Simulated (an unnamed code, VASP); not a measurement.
# Two plane-wave programs on SiTeS

POSCAR

```
SiTeS
1.0
    3.5392659133      0.0000000000      0.0000000000
   -1.7696329567      3.0650941917      0.0000000000
    0.0000000000      0.0000000000     29.4439324216
Si S Te
1 1 1
Direct
    0.0000000000      0.0000000000      0.3106656085
    0.3333333333      0.6666666667      0.3531370916
    0.6666666667      0.3333333333      0.2531943780
```

INCAR.step1

```
ALGO = Normal
DIPOL = 0.5 0.5 0.306
EDIFF = 1E-4
ENCUT = 520
GGA = PE
IDIPOL = 3
ISMEAR = -1
LASPH = True
LCHARG = False
LDIPOL = True
LREAL = False
LWAVE = True
NBANDS = 15
NELM = 80
PREC = Accurate
SIGMA = 0.02
```

File INCAR.step2:

```
ALGO = Normal
DIPOL = 0.5 0.5 0.306
EDIFF = 1E-6
ENCUT = 520
IDIPOL = 3
ISIF = 2
ISMEAR = -1
ISTART = 1
LASPH = True
LCHARG = False
LDIPOL = True
LMIXTAU = True
LREAL = False
LWAVE = False
METAGGA = R2SCAN
NBANDS = 15
NELM = 80
PREC = Accurate
SIGMA = 0.02
```

File KPOINTS:

```
k-points
0
Gamma
  12 12 1
```

Input for the unnamed code:

```yaml
crystal:
  lattice:
    - [3.5392659133, 0.0, 0.0]
    - [-1.7696329567, 3.0650941917, 0.0]
    - [0.0, 0.0, 29.4439324216]
  atoms:
    - { symbol: Si, position: [0.0, 0.0, 0.3106656085] }
    - { symbol: S, position: [0.3333333333, 0.6666666667, 0.3531370916] }
    - { symbol: Te, position: [0.6666666667, 0.3333333333, 0.253194378] }
  periodic: [true, true, false]
kpoints:
  mp_grid: { grid: [12, 12, 1] }
  band_path:
    path: [[0.0, 0.0, 0.0], [0.5, 0.0, 0.0], [0.3333333333, 0.3333333333, 0.0]]
    npoints: 1
hamiltonian:
  xc: r2scan
scf:
  occupations: { method: fermi_dirac, width: 0.02 }
  n_extra_bands: 4
output:
  forces: true
  stress: true
  eigenvalues: true
  write_density: true
  write_potential: true
  elf: true
  volumetric_format: npy
```

Alike in both runs: task single point; functional r2SCAN; k mesh 12 × 12 × 1; occupations fermi-dirac, width 0.02 eV; no spin polarisation.

|  | VASP | unnamed code |
| --- | --- | --- |
| version | VASP 6.6.1 | unnamed code |
| potentials or method | VASP PAW PBE potentials, release 64 (Si, S, Te) | plane waves, PAW |
| plane-wave cutoff (eV) | 520 | 500 |
| valence electrons in the cell | 16 | 26 |

```tsv
	VASP	unnamed code	unnamed code less VASP
rms of the force components (eV/Å)	0.013	0.000	-0.0132
```

VASP's potentials were made for PBE, not for r2SCAN. Atom by atom the forces differ by 0.013 eV/Å (rms over components). The functional is the same, so the differences come from potentials, cutoffs and numerics. VASP's potentials hold 16 valence electrons a cell and the unnamed code's 26, so a difference there can come from the potentials and not from the codes. The unnamed code's warnings: xc potential rough in thin density.

Neither program's run includes spin-orbit coupling.

Run times:

- unnamed code: 8.2 s of wall time on 4 threads of an Intel Xeon Platinum 8488C (Sapphire Rapids), started by `dft run input.yaml --threads 4 --pin off --max-ram 5529MiB --backend cpu --events-out ev --progress --plain --runs-dir out`.

Each run was timed once on a shared host, so it is rough. A run may also have computed things that aren't shown. The unnamed code was a development build.
